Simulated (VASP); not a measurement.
Wanted: the native input for a VASP 6.6.1 run.

```
Task                   : single point
Functional             : PBE
Potentials or basis    : VASP PAW PBE potentials, release 64 (B, N)
Cutoff                 : 600 eV
k mesh                 : 10 × 6 × 10
Occupations            : gaussian, width 0.02 eV
Spin                   : no spin polarisation
Dipole correction      : no
Further INCAR settings : ALGO = Normal; EDIFF = 1e-06; NBANDS = 16
```

The structure of BN lies in POSCAR:

```
BN
1.0
    2.5630169028      0.0000000000      0.0000000000
    0.0000000000      3.6246532646      0.0000000000
    0.0000000000      0.0000000000      2.5630169028
B N
2 2
Direct
    0.0000000000      0.0000000000      0.0000000000
    0.5000000000      0.5000000000      0.5000000000
    0.0000000000      0.2500000000      0.5000000000
    0.5000000000      0.7500000000      0.0000000000
```

One way to write it, as run:

INCAR

```
SYSTEM = BN
ALGO = Normal
EDIFF = 1E-6
ENCUT = 600
GGA = PE
GGA_COMPAT = .FALSE.
ISIF = 2
ISMEAR = 0
LASPH = .TRUE.
LCHARG = .TRUE.
LELF = .TRUE.
LREAL = .FALSE.
LVHAR = .TRUE.
LWAVE = .FALSE.
NBANDS = 16
NELM = 120
PREC = Accurate
SIGMA = 0.02
```

KPOINTS

```
k-points
0
G
  10 6 10
  0 0 0
```

Potentials or basis: VASP PAW PBE potentials, release 64 (B, N).

Command:

```sh
$ cat potpaw_PBE.64/B/POTCAR potpaw_PBE.64/N/POTCAR > POTCAR
$ mpirun -np 1 vasp_std > vasp.out
```

It gave:

```yaml
Pressure: 0.0 GPa
Band_gap_on_the_k_mesh: 4.45 eV
```

Wall time 23 s on 1 thread of Intel(R) Xeon(R) Processor (Emerald Rapids), on a shared host, peak memory 0.15 GiB.
